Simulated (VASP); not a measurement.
Rh, 1 atom in the cell. The structure is cubic, space group Fm-3m (No. 225). Conventional cell: a = 3.898 Å, b = 3.898 Å, c = 3.898 Å, α = 90.00°, β = 90.00°, γ = 90.00°. Within 3.6 Å of Rh (site symmetry m-3m) lie 12 Rh at 2.76 Å. 

- Program: VASP 6.6.1
- Task: single point
- Functional: LDA
- Potentials or basis: VASP PAW LDA potentials, release 64 (Rh_pv)
- Cutoff: 520 eV
- k mesh: 24 × 24 × 24
- Occupations: fermi-dirac, width 0.05 eV
- Spin: collinear spin, ferromagnetic start
- Starting moments: [1.0] μB
- Dipole correction: no
- Further INCAR settings: ALGO = Normal; EDIFF = 1e-07; NBANDS = 18

Potentials or basis: VASP PAW LDA potentials, release 64 (Rh_pv).

The run is started by

```console
$ cat potpaw_LDA.64/Rh_pv/POTCAR > POTCAR
$ mpirun -np 1 vasp_std > vasp.out
```

Hardware: 1 thread of Intel(R) Xeon(R) Platinum 8488C (Sapphire Rapids), on a shared host.

How long does it take, and how much memory?

Wall time 100 s on 1 thread of Intel(R) Xeon(R) Platinum 8488C (Sapphire Rapids) (shared host), peak memory 0.26 GiB. Counts: scf iterations 14, k points 413.
